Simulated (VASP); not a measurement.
Input of a VASP 6.6.1 run:

File INCAR:

```
SYSTEM = CdSiP2
PREC = Accurate
ENCUT = 500
EDIFF = 1E-7
ISMEAR = -1
SIGMA = 0.02
LREAL = .FALSE.
LASPH = .TRUE.
NELM = 120
ALGO = Normal
ISIF = 3
LWAVE = .FALSE.
LCHARG = .FALSE.
GGA = PS
IBRION = 2
NSW = 80
EDIFFG = -0.005
GGA_COMPAT = .FALSE.
NELMIN = 4
```

KPOINTS

```
Automatic mesh
0
G
  6 6 6
  0 0 0
```

File POSCAR:

```
CdSiP2
1.0
   -2.8622486341      2.8622486341      5.2897350132
    2.8622486341     -2.8622486341      5.2897350132
    2.8622486341      2.8622486341     -5.2897350132
Cd Si P
2 2 4
Direct
    0.7500000000      0.2500000000      0.5000000000
    0.0000000000      0.0000000000      0.0000000000
    0.5000000000      0.5000000000      0.0000000000
    0.2500000000      0.7500000000      0.5000000000
    0.8750000000      0.8293936281      0.4543936281
    0.1706063719      0.6250000000      0.0456063719
    0.3750000000      0.4206063719      0.5456063719
    0.5793936281      0.1250000000      0.9543936281
```

Potentials or basis: VASP PAW PBE potentials, release 64 (Cd, Si, P).

Run with:

```console
$ cat potpaw_PBE.64/Cd/POTCAR potpaw_PBE.64/Si/POTCAR potpaw_PBE.64/P/POTCAR > POTCAR
$ mpirun -np 1 vasp_std > vasp.out
```

Estimate the relaxed cell.

a = 6.600 Å, b = 6.600 Å, c = 6.600 Å, α = 129.30°, β = 129.30°, γ = 74.52°.

Predict the relaxed volume.

20.97 Å³/atom.

What does it give for the band gap on the k mesh?

1.25 eV.

Final structure:
```
CELL_PARAMETERS angstrom
-2.82542 2.82542 5.25271
2.82542 -2.82542 5.25271
2.82542 2.82542 -5.25271
ATOMIC_POSITIONS crystal
Cd 0.75000 0.25000 0.50000
Cd 0.00000 0.00000 0.00000
Si 0.50000 0.50000 0.00000
Si 0.25000 0.75000 0.50000
P 0.87500 0.83173 0.45673
P 0.16827 0.62500 0.04327
P 0.37500 0.41827 0.54327
P 0.58173 0.12500 0.95673
```

Caveat: the PAW data sets were made with another functional, which shifts forces and pressure a little. A k mesh can miss the band edges.

The PBEsol cell relaxation behind this (8 atoms in its input) needed 22 min (wall time) on one MPI rank of virtual AMD Turin. The host was shared, so the time is rough.
